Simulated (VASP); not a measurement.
Crystal: CaZrF4.

```
CELL_PARAMETERS angstrom
0.00000 3.52770 3.52770
3.52770 0.00000 3.52770
3.52770 3.52770 0.00000
ATOMIC_POSITIONS crystal
Ca 0.50000 0.50000 0.50000
Zr 0.25000 0.25000 0.25000
F 0.87487 0.37538 0.87487
F 0.37538 0.87487 0.87487
F 0.87487 0.87487 0.87487
F 0.87487 0.87487 0.37538
```

The cell was generated, and may not be a known phase.

```yaml
Program: VASP 6.6.1
Task: relaxation of cell and atoms
Functional: PBE
Potentials_or_basis: VASP PAW PBE potentials, release 64 (Ca_sv, Zr_sv, F)
Cutoff: 600 eV
k_mesh: 4 × 4 × 4
Occupations: gaussian, width 0.1 eV
Spin: no spin polarisation
```

At the start: pressure -9.0 GPa; volume 14.63 Å³/atom.

Problem. How do energy, volume and symmetry change on relaxing?

Solution. Over 3 steps the energy falls by 70.5 meV/atom and the volume is 12.51 Å³/atom (-14.5 %); space group F-43m (No. 216, to 0.1 Å) before and after.

Step by step:
| step | energy change (eV) | largest force (eV/Å) | pressure (GPa) | volume (Å³) |
| --- | --- | --- | --- | --- |
| 1 | 0.0000 | 0.1469 | -8.96 | 87.80 |
| 2 | -0.3947 | 0.0250 | -2.87 | 77.81 |
| 3 | -0.4228 | 0.0303 | -0.36 | 75.04 |

Final structure:
```yaml
crystal:
  lattice:
    - [0.00000, 3.34781, 3.34781]
    - [3.34781, 0.00000, 3.34781]
    - [3.34781, 3.34781, 0.00000]
  atoms:
    - { symbol: Ca, position: [0.50000, 0.50000, 0.50000] }
    - { symbol: Zr, position: [0.25000, 0.25000, 0.25000] }
    - { symbol: F, position: [0.87563, 0.37311, 0.87563] }
    - { symbol: F, position: [0.37311, 0.87563, 0.87563] }
    - { symbol: F, position: [0.87563, 0.87563, 0.87563] }
    - { symbol: F, position: [0.87563, 0.87563, 0.37311] }
```

Caveat: the k points lie up to 0.41 Å⁻¹ apart in the final cell.

Time and hardware: the PBE cell relaxation behind this (6 atoms in its input) needed 88 s of wall time on one MPI rank of Intel Xeon 8481C. Command: `mpirun -np 1 vasp_std > vasp.out`. The host was shared, so the time is rough.
